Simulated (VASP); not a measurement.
# Zn33S31 (a cell with a defect) in VASP: a series of runs, part 2 of 2

VASP 6.6.1.

## (3) Single point, PBEsol

The input, INCAR:

```
PREC = Accurate
ENCUT = 400
EDIFF = 1E-6
ISMEAR = -1
SIGMA = 0.05
LREAL = Auto
LASPH = T
NELM = 120
ALGO = Normal
ISIF = 2
LWAVE = F
LCHARG = T
GGA = PS
LELF = T
LVHAR = T
NELECT = 580.0
ISYM = -1
NBANDS = 329
GGA_COMPAT = F
```

The input, KPOINTS:

```
explicit points
1
Reciprocal
  0.25000000   0.25000000   0.25000000 1
```

The input, POSCAR:

```
Zn33S31
1.0
   10.7125360000      0.0000000000      0.0000000000
    0.0000000000     10.7125360000      0.0000000000
    0.0000000000      0.0000000000     10.7125360000
Zn S
33 31
Direct
    0.0004600000      0.0010590000      0.0005250000
    0.0016190000      0.0022040000      0.4984560000
    0.0016280000      0.4989790000      0.0016960000
    0.0029630000      0.5004730000      0.4999610000
    0.4983900000      0.0022030000      0.0016910000
    0.4999010000      0.0035390000      0.4999640000
    0.4998960000      0.5004720000      0.0030270000
    0.4746070000      0.4751710000      0.4746780000
    0.6271560000      0.6276380000      0.6272120000
    0.2494010000      0.2499940000      0.0003970000
    0.2479220000      0.2485010000      0.4986080000
    0.2482170000      0.7515390000      0.0016350000
    0.2466030000      0.7502800000      0.5000890000
    0.7509440000      0.2487920000      0.0016360000
    0.7496930000      0.2471740000      0.5000860000
    0.7500540000      0.7506370000      0.0029080000
    0.7719540000      0.7725120000      0.4778700000
    0.2494080000      0.0009100000      0.2494760000
    0.2482210000      0.0021560000      0.7510220000
    0.2479230000      0.4991220000      0.2479960000
    0.2465990000      0.5005960000      0.7497660000
    0.7509480000      0.0021580000      0.2482870000
    0.7500500000      0.0034050000      0.7501230000
    0.7496910000      0.5005960000      0.2466660000
    0.7719930000      0.4783290000      0.7720690000
    0.0003180000      0.2499980000      0.2494620000
    0.0015700000      0.2488000000      0.7510090000
    0.0015710000      0.7515330000      0.2482890000
    0.0028320000      0.7506330000      0.7501230000
    0.4985390000      0.2485060000      0.2479940000
    0.5000140000      0.2471750000      0.7497630000
    0.5000220000      0.7502790000      0.2466680000
    0.4778020000      0.7725090000      0.7720230000
    0.1247490000      0.1253330000      0.1248210000
    0.1246270000      0.1252060000      0.6248290000
    0.1246340000      0.6253550000      0.1246980000
    0.1244420000      0.6253120000      0.6248010000
    0.6247610000      0.1252130000      0.1246950000
    0.6247390000      0.1250340000      0.6248070000
    0.6247300000      0.6253100000      0.1245130000
    0.3744920000      0.3750730000      0.1247770000
    0.3731000000      0.3736630000      0.6274250000
    0.3744450000      0.8752970000      0.1246780000
    0.3733420000      0.8763510000      0.6221970000
    0.8746990000      0.3750340000      0.1246630000
    0.8757630000      0.3739290000      0.6221840000
    0.8749430000      0.8755220000      0.1250060000
    0.8761890000      0.8767720000      0.6273500000
    0.3744960000      0.1252850000      0.3745650000
    0.3744400000      0.1252000000      0.8747970000
    0.3731020000      0.6279260000      0.3731600000
    0.3733390000      0.6226980000      0.8758430000
    0.8747230000      0.1252010000      0.3745100000
    0.8749240000      0.1255200000      0.8749910000
    0.8757720000      0.6227010000      0.3734090000
    0.8761980000      0.6278610000      0.8762710000
    0.1247040000      0.3750700000      0.3745570000
    0.1246050000      0.3750280000      0.8747780000
    0.1246110000      0.8753010000      0.3745140000
    0.1249300000      0.8755200000      0.8750050000
    0.6273490000      0.3736750000      0.3731650000
    0.6221170000      0.3739240000      0.8758270000
    0.6221280000      0.8763500000      0.3734110000
    0.6272720000      0.8767710000      0.8762700000
```

Potentials or basis: VASP PAW PBE potentials, release 64 (Zn, S).

Command:

```console
$ cat potpaw_PBE.64/Zn/POTCAR potpaw_PBE.64/S/POTCAR > POTCAR
$ mpirun -np 1 vasp_std > vasp.out
```

OUTCAR:

```text
PREC = Accurate
   ENCUT = 400
   EDIFF = 1E-6
   ISMEAR = -1
   LREAL = Auto
   LASPH = T
   NELM = 120
   ISIF = 2
   GGA = PS
   NELECT = 580.0
   ISYM = -1

 ion  position               nearest neighbor table
   1  0.000  0.001  0.001-  34 2.31  60 2.32  54 2.32  47 2.32
   2  0.002  0.002  0.498-  35 2.30  59 2.31  53 2.31  48 2.35
   3  0.002  0.499  0.002-  36 2.30  45 2.31  58 2.31  56 2.35
   4  0.003  0.500  0.500-  37 2.30  57 2.30  46 2.33  55 2.33
   5  0.498  0.002  0.002-  38 2.30  43 2.31  50 2.31  64 2.35
   6  0.500  0.004  0.500-  39 2.30  49 2.30  63 2.33  44 2.33
[... 56 lines left out ...]
  63  0.622  0.876  0.373-  17 2.25  32 2.32   6 2.33  22 2.35
  64  0.627  0.877  0.876-  33 2.25  16 2.32  23 2.32   5 2.35

IMPORTANT INFORMATION: All symmetrisations will be switched off!
NOSYMM: (Re-)initialisation of all symmetry stuff for point group C_1.

----------------------------------------------------------------------------------------

                                     Primitive cell

  volume of cell :    1229.3538

  direct lattice vectors                    reciprocal lattice vectors
    10.712536000  0.000000000  0.000000000     0.093348578  0.000000000  0.000000000
     0.000000000 10.712536000  0.000000000     0.000000000  0.093348578  0.000000000
     0.000000000  0.000000000 10.712536000     0.000000000  0.000000000  0.093348578

  length of vectors
    10.712536000 10.712536000 10.712536000     0.093348578  0.093348578  0.093348578

  position of ions in fractional coordinates (direct lattice)
     0.000460000  0.001059000  0.000525000
     0.001619000  0.002204000  0.498456000
     0.001628000  0.498979000  0.001696000
     0.002963000  0.500473000  0.499961000
     0.498390000  0.002203000  0.001691000
     0.499901000  0.003539000  0.499964000
[... 56 lines left out ...]
     0.622128000  0.876350000  0.373411000
     0.627272000  0.876771000  0.876270000

  ion indices of the primitive-cell ions
   primitive index   ion index
                 1           1
                 2           2
                 3           3
                 4           4
                 5           5
                 6           6
[... 56 lines left out ...]
                63          63
                64          64

----------------------------------------------------------------------------------------

 KPOINTS: explicit points

Read explicit list of k-points.

 Found      1 k-points:

 Following reciprocal coordinates:
            Coordinates               Weight
  0.250000  0.250000  0.250000      1.000000
   k-points           NKPTS =      1   k-points in BZ     NKDIM =      1   number of bands    NBANDS=    329
   number of dos      NEDOS =    301   number of ions     NIONS =     64
   total plane-waves  NPLWV = 343000
   dimension x,y,z NGX =    70 NGY =   70 NGZ =   70
   dimension x,y,z NGXF=   140 NGYF=  140 NGZF=  140
   ions per type =              33  31
   NGX,Y,Z   is equivalent  to a cutoff of  10.86, 10.86, 10.86 a.u.
   NGXF,Y,Z  is equivalent  to a cutoff of  21.73, 21.73, 21.73 a.u.
 SYSTEM =  unknown system
   PREC   = accura    normal or accurate (medium, high low for compatibility)
   ISTART =      0    job   : 0-new  1-cont  2-samecut
   ICHARG =      2    charge: 1-file 2-atom 10-const
   ISPIN  =      1    spin polarized calculation?
   LNONCOLLINEAR =      F non collinear calculations
   LSORBIT =      F    spin-orbit coupling
   LASPH  =      T    aspherical Exc in radial PAW
   ENCUT  =  400.0 eV  29.40 Ry    5.42 a.u.  17.47 17.47 17.47*2*pi/ulx,y,z
   NELM   =    120;   NELMIN=  2; NELMDL= -5     # of ELM steps
   EDIFF  = 0.1E-05   stopping-criterion for ELM
   LREAL  =      T    real-space projection
   EDIFFG = 0.1E-04   stopping-criterion for IOM
   NSW    =      0    number of steps for IOM
   IBRION =     -1    ionic relax: 0-MD 1-quasi-New 2-CG
   NFREE  =      0    steps in history (QN), initial steepest desc. (CG)
   ISIF   =      2    stress and relaxation
   ISYM   =     -1    0-nonsym 1-usesym 2-fastsym
   POTIM  = 0.5000    time-step for ionic-motion
   TEBEG  =    0.0;   TEEND  =   0.0 temperature during run
   PSTRESS=    0.0 pullay stress
   NELECT =     580.0000    total number of electrons
   NUPDOWN=      -1.0000    fix difference up-down
   EMIN   =  10.00;   EMAX   =-10.00  energy-range for DOS
   EFERMI =   0.00;   METHOD = LEGACY
   ISMEAR =    -1;   SIGMA  =   0.05  broadening in eV -4-tet -1-fermi 0-gaus
   EFERMI_NEDOS =   21; number of points for ismear=-14 and -15
   IALGO  =     38    algorithm
   IMIX   =      4    mixing-type and parameters
     AMIX     =   0.40;   BMIX     =  1.00
     AMIX_MAG =   1.60;   BMIX_MAG =  1.00
  volume/ion in A,a.u.               =      19.21       129.63
  Fermi-wavevector in a.u.,A,eV,Ry     =   1.274457  2.408375 22.099137  1.624241
  Thomas-Fermi vector in A             =   2.407224
   LORBIT       =      0    0 simple, 1 ext, 2 COOP (PROOUT), +10 PAW based schemes
   GGA     = PS    functional components
   LHFCALC =     F    Hartree Fock is set to
   AEXX    =    0.0000 exact exchange contribution
   IVDW    =     0    specifies the selected vdW correction
   LEPSILON=     F    determine dielectric tensor
   LRPA    =     F    only Hartree local field effects (RPA)
 non-spin polarized calculation
  energy-cutoff  :      400.00
  volume of cell :     1229.35
 maximum number of plane-waves:     22331
 NGX is ok and might be reduce to    70

 number of electron     580.0000160 magnetization

 Free energy of the ion-electron system (eV)
  ---------------------------------------------------
  ext. energy  EPLUGINS =         0.00000000
  ---------------------------------------------------
  free energy    TOTEN  =      -242.72231423 eV

  energy without entropy =     -242.72231423  energy(sigma->0) =     -242.72231423

 E-fermi :   3.0931     XC(G=0):  -9.9498

 val. band max:        1.9881368981   @ k =   0.2500   0.2500   0.2500
 cond. band min:       4.1670495785   @ k =   0.2500   0.2500   0.2500
 fundamental gap:      2.1789126805
 Fermi energy:         3.0930876244

 k-point     1 :       0.2500    0.2500    0.2500
  band No.  band energies     occupation
      1     -11.0402      2.00000
      2     -10.7765      2.00000
      3     -10.7764      2.00000
      4     -10.7042      2.00000
      5     -10.5348      2.00000
      6     -10.5348      2.00000
[... 294 lines left out ...]
    301       6.1690      0.00000
    302       6.2510      0.00000
 [bands above 302 left out]

------------------------ aborting loop because EDIFF is reached ----------------------------------------

  FORCE on cell =-STRESS in cart. coord.  units (eV):
  Direction    XX          YY          ZZ          XY          YZ          ZX
  --------------------------------------------------------------------------------------
  -------------------------------------------------------------------------------------
  Total      -11.9571954    -11.9576215    -11.9567888     -1.2610645     -1.2605332     -1.2641982
  in kB      -15.5834289    -15.5839842    -15.5828991     -1.6435049     -1.6428125     -1.6475890
  external PRESSURE =     -15.5834374 kB  Pullay stress =       0.0000000 kB

 VOLUME and BASIS-vectors are now :
 -----------------------------------------------------------------------------
  energy-cutoff  :      400.00
  volume of cell :     1229.35
      direct lattice vectors                 reciprocal lattice vectors
    10.712536000  0.000000000  0.000000000     0.093348578  0.000000000  0.000000000
     0.000000000 10.712536000  0.000000000     0.000000000  0.093348578  0.000000000
     0.000000000  0.000000000 10.712536000     0.000000000  0.000000000  0.093348578

 POSITION                                       TOTAL-FORCE (eV/Angst)
 -----------------------------------------------------------------------------------
      0.00493      0.01134      0.00562        -0.001777     -0.003782     -0.001446
      0.01734      0.02361      5.33973        -0.003145     -0.003933      0.002410
      0.01744      5.34533      0.01817        -0.002781      0.001008     -0.003073
      0.03174      5.36134      5.35585        -0.001660      0.000718      0.001024
      5.33902      0.02360      0.01811         0.002353     -0.003706     -0.003306
      5.35521      0.03791      5.35588         0.001889     -0.000953      0.001879
[... 56 lines left out ...]
      6.66457      9.38793      4.00018        -0.004920      0.000791     -0.000461
      6.71967      9.39244      9.38707         0.004548     -0.000524     -0.000941
 -----------------------------------------------------------------------------------
    total drift:                               -0.008818     -0.019173     -0.011363

  FREE ENERGIE OF THE ION-ELECTRON SYSTEM (eV)
  ---------------------------------------------------
  free  energy   TOTEN  =      -242.7223142343 eV

  energy  without entropy=     -242.7223142320  energy(sigma->0) =     -242.72231423
```

Run time: 8.2 min. Hardware: 1 thread of AMD EPYC 9R45 (Zen 5), shared host; peak memory 0.74 GiB.

Results:

- Free energy: -242.7223 eV
- Largest force: 0.007 eV/Å

Forces on the atoms (eV/Å):
```
Zn  -0.002 -0.004 -0.001
Zn  -0.003 -0.004  0.002
Zn  -0.003  0.001 -0.003
Zn  -0.002  0.001  0.001
Zn   0.002 -0.004 -0.003
Zn   0.002 -0.001  0.002
Zn   0.001  0.000 -0.002
Zn  -0.002  0.001 -0.001
Zn   0.001  0.001  0.001
Zn   0.000  0.000  0.000
Zn   0.001  0.002  0.000
Zn   0.001 -0.001 -0.001
Zn  -0.002  0.000  0.001
Zn  -0.001  0.001 -0.001
Zn   0.000 -0.002  0.001
Zn   0.000  0.000 -0.001
Zn  -0.002  0.001  0.006
Zn   0.000  0.000  0.000
Zn   0.001 -0.001  0.000
Zn   0.001  0.000  0.001
Zn  -0.002  0.002  0.000
Zn   0.000 -0.001  0.001
Zn   0.000 -0.001  0.001
Zn   0.000  0.002 -0.002
Zn   0.000  0.007 -0.001
Zn   0.000  0.000  0.000
Zn  -0.001  0.001  0.000
Zn  -0.001  0.000  0.001
Zn  -0.001  0.000  0.001
Zn   0.000  0.001  0.001
Zn   0.002 -0.003  0.001
Zn   0.002  0.000 -0.003
Zn   0.006  0.001 -0.002
S    0.001  0.002  0.001
S   -0.002 -0.001  0.001
S   -0.002  0.001 -0.002
S    0.000  0.000  0.000
S    0.001 -0.002 -0.002
S   -0.001 -0.001  0.000
S    0.000  0.001  0.000
S   -0.001 -0.001  0.000
S    0.002  0.004  0.003
S    0.001  0.001  0.000
S    0.000  0.001 -0.005
S    0.001  0.001  0.000
S    0.001 -0.001 -0.006
S   -0.001  0.000  0.000
S    0.000 -0.001  0.004
S   -0.001  0.000 -0.001
S    0.002 -0.001  0.000
S    0.002  0.004  0.004
S   -0.002 -0.006  0.001
S    0.000 -0.001  0.001
S    0.001  0.000  0.000
S    0.001 -0.006 -0.002
S    0.000  0.004  0.000
S    0.000 -0.001 -0.001
S   -0.001  0.001  0.001
S   -0.001  0.000  0.001
S    0.000  0.000 -0.001
S    0.005  0.003  0.003
S   -0.006 -0.001  0.002
S   -0.005  0.001  0.000
S    0.005 -0.001 -0.001
```

Levels at points of the mesh, in eV from the Fermi level:
```tsv
k point	band 286	band 287	band 288	band 289	band 290	band 291	band 292	band 293	band 294	band 295
(0.25, 0.25, 0.25)	-1.47	-1.47	-1.43	-1.10	-1.10	1.07	1.24	1.24	2.06	2.49
```

Caveat: the cell carries a net charge on a neutralising background, which shifts energy and pressure; the cell is charged against a uniform background, so pressure and absolute levels hang on convention; the PAW data sets were made with another functional, which shifts forces and pressure a little.
